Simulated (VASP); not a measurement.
# CsSnBr3 (Pm-3m) in VASP: single point with PBE

Aim: the single point of CsSnBr3 with PBE.

All numbers are computed with VASP 6.6.1; they aren't measurements. Logs are shortened: lines on timing, memory, paths and dates and some standing lists are left out, and cuts for length are marked.

## Step 1: The cell of the first run

It takes space group Pm-3m (No. 221, cubic). The conventional cell has a = 5.895 Å, b = 5.895 Å, c = 5.895 Å, α = 90.00°, β = 90.00°, γ = 90.00°. Cs (site symmetry m-3m) has 12 Br at 4.17 Å and 8 Sn at 5.11 Å within 5.5 Å. Sn (site symmetry m-3m) has 6 Br at 2.95 Å within 3.9 Å. Br (site symmetry 4/mmm) has 2 Sn at 2.95 Å within 3.9 Å.

## Step 2: Single point, PBE, non-collinear spin, zero start, spin-orbit coupling

Contents of INCAR:

```
PREC = Accurate
ENCUT = 500
EDIFF = 1E-6
ISMEAR = 0
SIGMA = 0.02
LREAL = F
LASPH = T
NELM = 200
ALGO = Normal
ISIF = 2
LWAVE = F
LCHARG = F
LNONCOLLINEAR = T
MAGMOM = 0 0 0 0 0 0 0 0 0 0 0 0 0 0 0
LORBIT = 11
LSORBIT = T
GGA_COMPAT = F
LORBMOM = T
GGA = PE
NBANDS = 59
```

Contents of KPOINTS:

```
regular mesh
0
Gamma
  6 6 6
```

Contents of POSCAR:

```
CsSnBr3
1.0
    5.8952858325      0.0000000000      0.0000000000
    0.0000000000      5.8952858325      0.0000000000
    0.0000000000      0.0000000000      5.8952858325
Cs Sn Br
1 1 3
Direct
    0.0000000000      0.0000000000      0.0000000000
    0.5000000000      0.5000000000      0.5000000000
    0.5000000000      0.0000000000      0.5000000000
    0.5000000000      0.5000000000      0.0000000000
    0.0000000000      0.5000000000      0.5000000000
```

Potentials or basis: VASP PAW PBE potentials, release 64 (Cs_sv, Sn_d, Br).

Command:

```bash
cat potpaw_PBE.64/Cs_sv/POTCAR potpaw_PBE.64/Sn_d/POTCAR potpaw_PBE.64/Br/POTCAR > POTCAR
mpirun -np 1 vasp_ncl > vasp.out
```

OUTCAR:

```text
PREC = Accurate
   ENCUT = 500
   EDIFF = 1E-6
   ISMEAR = 0
   LREAL = F
   LASPH = T
   NELM = 200
   ISIF = 2
   LNONCOLLINEAR = T
   LORBIT = 11
   LSORBIT = T
   GGA = PE

 ion  position               nearest neighbor table
   1  0.000  0.000  0.000-
   2  0.500  0.500  0.500-   3 2.95   4 2.95   5 2.95   4 2.95   3 2.95   5 2.95
   3  0.500  0.000  0.500-   2 2.95   2 2.95
   4  0.500  0.500  0.000-   2 2.95   2 2.95
   5  0.000  0.500  0.500-   2 2.95   2 2.95

  LATTYP: Found a simple cubic cell.
 ALAT       =     5.8952858325

  Lattice vectors:

 A1 = (   5.8952858325,   0.0000000000,   0.0000000000)
 A2 = (   0.0000000000,   5.8952858325,   0.0000000000)
 A3 = (   0.0000000000,   0.0000000000,   5.8952858325)

Analysis of symmetry for initial positions (statically):
=====================================================================
 Subroutine PRICEL returns:
 Original cell was already a primitive cell.

 Routine SETGRP: Setting up the symmetry group for a
 simple cubic supercell.

 Subroutine GETGRP returns: Found 48 space group operations
 (whereof 48 operations were pure point group operations)
 out of a pool of 48 trial point group operations.

The static configuration has the point symmetry O_h .

Analysis of symmetry for dynamics (positions and initial velocities):
=====================================================================
 Subroutine PRICEL returns:
 Original cell was already a primitive cell.

 Routine SETGRP: Setting up the symmetry group for a
 simple cubic supercell.

 Subroutine GETGRP returns: Found 48 space group operations
 (whereof 48 operations were pure point group operations)
 out of a pool of 48 trial point group operations.

The dynamic configuration has the point symmetry O_h .

Analysis of structural, dynamic, and magnetic symmetry:
=====================================================================
 Subroutine PRICEL returns:
 Original cell was already a primitive cell.

 Routine SETGRP: Setting up the symmetry group for a
 simple cubic supercell.

 Subroutine GETGRP returns: Found 48 space group operations
 (whereof 48 operations were pure point group operations)
 out of a pool of 48 trial point group operations.

The overall configuration has the point symmetry O_h .
[... 1369 lines left out ...]
    total drift:                                0.000000     -0.000000     -0.000000

  FREE ENERGIE OF THE ION-ELECTRON SYSTEM (eV)
  ---------------------------------------------------
  free  energy   TOTEN  =       -16.1198308374 eV

  energy  without entropy=      -16.1198308374  energy(sigma->0) =      -16.11983084

 orbital moment (x)

 # of ion     p       d       tot
 ----------------------------------------
  1        -0.000   0.000  -0.000
  2         0.000  -0.000   0.000
  3         0.000  -0.000   0.000
  4        -0.000  -0.000  -0.000
  5        -0.000  -0.000  -0.000
 ----------------------------------------
            0.000  -0.000   0.000

 orbital moment (y)

 # of ion     p       d       tot
 ----------------------------------------
  1         0.000  -0.000   0.000
  2         0.000  -0.000   0.000
  3         0.000  -0.000   0.000
  4         0.000   0.000   0.000
  5         0.000  -0.000   0.000
 ----------------------------------------
            0.000  -0.000   0.000

 orbital moment (z)

 # of ion     p       d       tot
 ----------------------------------------
  1         0.000  -0.000  -0.000
  2         0.000   0.000   0.000
  3         0.000   0.000   0.000
  4         0.000  -0.000  -0.000
  5         0.000   0.000   0.000
 ----------------------------------------
            0.000  -0.000  -0.000

 Spin-Orbit-Coupling matrix elements

 Ion:    1  E_soc:     -0.3232241
 l=   1
     0.0000000    -0.0538548    -0.0538548
    -0.0538548     0.0000000    -0.0538548
    -0.0538548    -0.0538548     0.0000000
 l=   2
     0.0000000    -0.0000029     0.0000000    -0.0000029    -0.0000130
    -0.0000029     0.0000000    -0.0000097    -0.0000029    -0.0000032
     0.0000000    -0.0000097     0.0000000    -0.0000097     0.0000000
    -0.0000029    -0.0000029    -0.0000097     0.0000000    -0.0000032
    -0.0000130    -0.0000032     0.0000000    -0.0000032     0.0000000
 l=   3
     0.0000000     0.0000000     0.0000000     0.0000000     0.0000000     0.0000000     0.0000000
     0.0000000     0.0000000     0.0000000     0.0000000     0.0000000     0.0000000     0.0000000
     0.0000000     0.0000000     0.0000000     0.0000000     0.0000000     0.0000000     0.0000000
     0.0000000     0.0000000     0.0000000     0.0000000     0.0000000     0.0000000     0.0000000
[... 69 lines left out ...]
 l=   2
     0.0000000    -0.0000001     0.0000000    -0.0000009     0.0000032
    -0.0000001     0.0000000    -0.0000002    -0.0000001    -0.0000001
     0.0000000    -0.0000002     0.0000000     0.0000013     0.0000000
    -0.0000009    -0.0000001     0.0000013     0.0000000     0.0000019
     0.0000032    -0.0000001     0.0000000     0.0000019     0.0000000
 l=   3
     0.0000000     0.0000000     0.0000000     0.0000000     0.0000000     0.0000000     0.0000000
     0.0000000     0.0000000     0.0000000     0.0000000     0.0000000     0.0000000     0.0000000
     0.0000000     0.0000000     0.0000000     0.0000000     0.0000000     0.0000000     0.0000000
     0.0000000     0.0000000     0.0000000     0.0000000     0.0000000     0.0000000     0.0000000
     0.0000000     0.0000000     0.0000000     0.0000000     0.0000000     0.0000000     0.0000000
     0.0000000     0.0000000     0.0000000     0.0000000     0.0000000     0.0000000     0.0000000
     0.0000000     0.0000000     0.0000000     0.0000000     0.0000000     0.0000000     0.0000000

 total charge

# of ion       s       p       d       tot
------------------------------------------
    1        1.831   4.710   0.011   6.552
    2        1.432   0.559   9.993  11.983
    3        1.613   3.237   0.009   4.859
    4        1.613   3.237   0.009   4.859
    5        1.613   3.237   0.009   4.859
--------------------------------------------------
tot          8.102  14.981  10.030  33.113

 magnetization (x)

# of ion       s       p       d       tot
------------------------------------------
    1       -0.000   0.000   0.000  -0.000
    2       -0.000   0.000   0.000  -0.000
    3       -0.000  -0.000   0.000  -0.000
    4        0.000   0.000   0.000   0.000
    5        0.000   0.000  -0.000  -0.000
--------------------------------------------------
tot         -0.000   0.000   0.000   0.000

 magnetization (y)

# of ion       s       p       d       tot
------------------------------------------
    1        0.000  -0.000   0.000  -0.000
    2       -0.000   0.000  -0.000  -0.000
    3        0.000   0.000  -0.000  -0.000
    4        0.000  -0.000   0.000   0.000
    5        0.000  -0.000   0.000   0.000
--------------------------------------------------
tot          0.000  -0.000  -0.000  -0.000

 magnetization (z)

# of ion       s       p       d       tot
------------------------------------------
    1       -0.000  -0.000  -0.000  -0.000
    2       -0.000   0.000  -0.000  -0.000
    3        0.000   0.000  -0.000   0.000
    4       -0.000   0.000   0.000  -0.000
    5       -0.000  -0.000  -0.000  -0.000
--------------------------------------------------
tot         -0.000   0.000  -0.000  -0.000
```

OSZICAR:

```text
N       E                     dE             d eps       ncg     rms          rms(c)
DAV:   1     0.400233666797E+03    0.40023E+03   -0.18074E+04  2368   0.138E+03
DAV:   2     0.485655021522E+02   -0.35167E+03   -0.33509E+03  2680   0.305E+02
DAV:   3    -0.131739991607E+02   -0.61740E+02   -0.60859E+02  2713   0.149E+02
DAV:   4    -0.165574228281E+02   -0.33834E+01   -0.33567E+01  2896   0.405E+01
DAV:   5    -0.166470329632E+02   -0.89610E-01   -0.89381E-01  2928   0.644E+00    0.485E+00
DAV:   6    -0.161499979269E+02    0.49704E+00   -0.75699E-01  3301   0.483E+00    0.274E+00
DAV:   7    -0.161103542587E+02    0.39644E-01   -0.36452E-01  3288   0.260E+00    0.126E+00
DAV:   8    -0.161155025028E+02   -0.51482E-02   -0.24522E-02  2906   0.854E-01    0.675E-01
DAV:   9    -0.161191838334E+02   -0.36813E-02   -0.78746E-03  2818   0.653E-01    0.115E-01
DAV:  10    -0.161195742201E+02   -0.39039E-03   -0.14713E-03  3208   0.248E-01    0.662E-02
DAV:  11    -0.161198163742E+02   -0.24215E-03   -0.46542E-04  2708   0.113E-01    0.165E-02
DAV:  12    -0.161198294750E+02   -0.13101E-04   -0.41461E-05  3264   0.373E-02    0.940E-03
DAV:  13    -0.161198305744E+02   -0.10995E-05   -0.38867E-06  2897   0.160E-02    0.319E-03
DAV:  14    -0.161198308374E+02   -0.26292E-06   -0.52413E-07  2128   0.528E-03
   1 F= -.16119831E+02 E0= -.16119831E+02  d E =-.174955E-26  mag=    -0.0000     0.0000    -0.0000
```

Wall time 9.3 min (1 thread of Intel Xeon Platinum 8488C (Sapphire Rapids), shared host); peak memory 0.94 GiB.

What came out:

```
Free energy                                           : -16.1198 eV
Pressure                                              : 0.0 GPa
Net moment                                            : 0.00 μB per cell
Valence electrons inside the program's atomic spheres : Cs 6.55; Sn 11.98; Br 4.86
```

Moments on the atoms (μB; x, y, z):
```
Cs  0.00 0.00 0.00
Sn  0.00 0.00 0.00
Br  0.00 0.00 0.00
Br  0.00 0.00 0.00
Br  0.00 0.00 0.00
```
